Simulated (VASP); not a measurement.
Runs of VASP 6.6.1 on BAs. The structure is that of space group F-43m (No. 216), or close to it. The cells are those of the table. 

```csv
cell,gap on the mesh (eV),pressure (GPa)
"a = 3.335 Å, angles 60.0°, 2 atoms",(b),5.3
"a = 3.467 Å, angles 60.0°, 2 atoms",1.25,-9.5
"a = 3.300 Å, angles 60.0°, 2 atoms",(a),10.7
"a = 3.402 Å, angles 60.0°, 2 atoms",1.20,-3.3
"a = 3.369 Å, angles 60.0°, 2 atoms",1.17,0.7
```

Alike in all rows: task single point; level PBE+D3(BJ); potentials or basis VASP PAW PBE potentials, release 64 (B, As); no spin polarisation; k mesh 10 × 10 × 10; cutoff (eV) 500; smearing gaussian 0.02 eV.

Task: Fill in the values left out.

Result: (a) 1.10; (b) 1.13.

Caveats: the cell stands under pressure (at least some runs); the cell stands under tension (at least some runs).

A k mesh can miss the band edges, and the runs leave out spin-orbit coupling on As.

Time and hardware: 5 timed runs behind this (PBE+D3(BJ) single point; inputs of 2 atoms) needed 9.2 to 21 s of wall time each (median 9.8 s), on one MPI rank of Intel Xeon (Emerald Rapids) or Intel Xeon 8481C. The hosts were shared with other jobs.
